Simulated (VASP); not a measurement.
Input of a VASP 6.6.1 run:

INCAR

```
  PREC = Accurate
  ENCUT = 400
  EDIFF = 1E-6
  ISMEAR = -1
  SIGMA = 0.05
  LREAL = F
  LASPH = T
  NELM = 120
  ALGO = Normal
  ISIF = 2
  LWAVE = F
  LCHARG = F
  LDIPOL = T
  IDIPOL = 3
  DIPOL = 0.5 0.5 0.500
  GGA = PE
  NBANDS = 26
  GGA_COMPAT = F
  NELMDL = -8
```

Contents of KPOINTS:

```
Automatic mesh
0
Gamma
  11 11 1
```

POSCAR

```
V2Cr
1.0
    2.9970992482      0.0000000000      0.0000000000
    0.0000000000      2.9970992482      0.0000000000
    0.0000000000      0.0000000000     18.9971000000
V Cr
2 1
Direct
    0.0000000000      0.0000000000      0.4310457859
    0.0000000000      0.0000000000      0.5689542165
    0.5000000000      0.5000000000      0.4999999976
```

Potentials or basis: VASP PAW PBE potentials, release 64 (V_sv, Cr_pv).

Run with:

```sh
$ cat potpaw_PBE.64/V_sv/POTCAR potpaw_PBE.64/Cr_pv/POTCAR > POTCAR
$ mpirun -np 1 vasp_std > vasp.out
```

Question: What does it give for the band gap on the k mesh?

Answer: Zero (bands 19 and 20 overlap by 0.98 eV).

Question: Estimate the largest force.

Answer: 0.657 eV/Å.

Forces on the atoms (eV/Å):
```
V    0.000  0.000  0.657
V    0.000  0.000 -0.657
Cr   0.000  0.000  0.000
```

Caveat: the run has no spin polarisation. Spin polarisation is off, so any magnetic state and its effect on volume and gap are missing.

Timing: the PBE single point behind this (3 atoms in its input) took 1.9 min of wall time on one MPI rank of Intel Xeon 8481C. The host was shared with other jobs, which can slow a run.
